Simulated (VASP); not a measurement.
Runs of VASP 6.6.1 on Fe. The structure is that of space group P6_3/mmc (No. 194), or close to it. The cells are those of the table. This isn't the form of Fe at room conditions, which is bcc.

| task | cell | cutoff (eV) | gap on the mesh (eV) | pressure (GPa) |
| --- | --- | --- | --- | --- |
| electric field gradients | a = 2.361, b = 2.361, c = 3.842 Å, angles 90.0, 90.0, 120.0°, 2 atoms | 520 | none | 20.5 |
| electric field gradients | a = 2.434, b = 2.434, c = 3.804 Å, angles 90.0, 90.0, 120.0°, 2 atoms | 520 | none | (a) |
| single point | a = 2.483, b = 2.483, c = 3.842 Å, angles 90.0, 90.0, 120.0°, 2 atoms | 600 | none | -12.8 |
| single point | a = 2.410, b = 2.410, c = 3.842 Å, angles 90.0, 90.0, 120.0°, 2 atoms | 600 | none | 4.9 |

Alike in all rows: level PBEsol; potentials or basis VASP PAW PBE potentials, release 64 (Fe); no spin polarisation; k mesh 17 × 17 × 10; smearing fermi-dirac 0.08 eV.

Fill in the values left out.

(a) 1.8.

Caveats: the PAW data sets were made with another functional, which shifts forces and pressure a little; the run has no spin polarisation; the stress differs along the axes, from 10 to 26 GPa (at least some runs); the stress differs along the axes, from -0 to 6 GPa (at least some runs); the stress differs along the axes, from -16 to -7 GPa (at least some runs); the cell stands under pressure (at least some runs).

A gap of «none» marks levels without a gap at the run's occupations.

Run times: 4 timed runs behind this (inputs of 2 atoms) took 30 to 57 s of wall time each, on one MPI rank of Intel Xeon (Emerald Rapids) or Intel Xeon 8481C. Launch command: `mpirun -np 1 vasp_std > vasp.out`. The hosts were shared with other jobs.
